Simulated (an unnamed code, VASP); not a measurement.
**Two plane-wave programs on Sb**

```
Sb
1.0
    12.81743    0.00000    0.00000
     0.00000    4.40375    0.00000
     0.00000    0.00000    4.58379
Sb
8
Direct
  0.13505 0.25000 0.30222
  0.36495 0.75000 0.80222
  0.63505 0.25000 0.19778
  0.86495 0.75000 0.69778
  0.13494 0.75000 0.72541
  0.36506 0.25000 0.22541
  0.63494 0.75000 0.77459
  0.86506 0.25000 0.27459
```

Alike in both runs: functional PBE; k mesh 2 × 4 × 4; occupations gaussian, width 0.1 eV; no spin polarisation.

The unnamed code relaxed the structure, and its values are those at the end. VASP's run is a single point on that final structure, the one shown.

|  | VASP | unnamed code |
| --- | --- | --- |
| version | VASP 6.6.1 | unnamed code |
| potentials or method | VASP PAW PBE potentials, release 64 (Sb) | scalar-relativistic, plane waves, PAW |
| plane-wave cutoff (eV) | 520 | 420 |
| valence electrons in the cell | 40 | 120 |

The unnamed code gave:

* gap on the k mesh at the Fermi level (eV): 0.35
* least direct gap on the mesh (eV): 0.37
* pressure (GPa): -0.1
* rms of the force components (eV/Å): 0.005

**Question.** What did VASP give for the same quantities?

**Answer.** gap on the k mesh at the Fermi level (eV): 0.34; least direct gap on the mesh (eV): 0.38; pressure (GPa): 0.0; rms of the force components (eV/Å): 0.022.

With one functional, cell and mesh, what is left measures potentials, basis and numerics. VASP's potentials hold 40 valence electrons a cell and the unnamed code's 120, so a difference there can come from the potentials and not from the codes.

Neither program's run includes spin-orbit coupling.

Cost of the runs:

- unnamed code: 13 min of wall time on 1 thread of an Arm Neoverse V1, started by `dft run input.yaml --threads 1 --pin off --max-ram 2560MiB --backend cpu --events-out ev --progress --plain --runs-dir out`.

Each run was timed once on a host shared with other jobs, which can slow it. The unnamed code's time covers its whole relaxation, of 35 steps. The unnamed code was a development build.
